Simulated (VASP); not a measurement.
Write the native input for VASP 6.6.1 that does the following.

```yaml
Task: single point
Functional: PBE
Potentials_or_basis: VASP PAW PBE potentials, release 64 (S)
Cutoff: 520 eV
k_mesh: 47 × 47 × 47
Occupations: fermi-dirac, width 0.0612256 eV
Spin: no spin polarisation
Dipole_correction: no
Further_INCAR_settings: ALGO = Normal; EDIFF = 1e-07; NBANDS = 9
```

The structure of S lies in POSCAR:

```
S
1.0
    0.0000000000      2.0342432939      2.0342432939
    2.0342432939      0.0000000000      2.0342432939
    2.0342432939      2.0342432939      0.0000000000
S
1
Direct
    0.0000000000      0.0000000000      0.0000000000
```

This isn't the form of S at room conditions, which is orthorhombic, of S8 rings.

These files were run (other wordings do the same):

INCAR

```
ALGO = Normal ; EDIFF = 1E-7
ENCUT = 520 ; GGA = PE
ISIF = 2 ; ISMEAR = -1
LASPH = T ; LCHARG = F
LREAL = F ; LWAVE = F
NBANDS = 9 ; NELM = 80
PREC = Accurate ; SIGMA = 0.06122561905347299
```

KPOINTS

```
k-points
0
Gamma
  47 47 47
```

Potentials or basis: VASP PAW PBE potentials, release 64 (S).

Command:

```console
$ cat potpaw_PBE.64/S/POTCAR > POTCAR
$ mpirun -np 1 vasp_std > vasp.out
```

Results of the run:

```
Pressure               : -4.2 GPa
Band gap on the k mesh : zero (bands 3 and 4 overlap by 5.11 eV)
```

Caveat: the cell stands under tension.

Run time: 3.7 min on 1 thread of Intel(R) Xeon(R) Platinum 8488C (Sapphire Rapids), with other jobs on the host, peak memory 0.43 GiB.
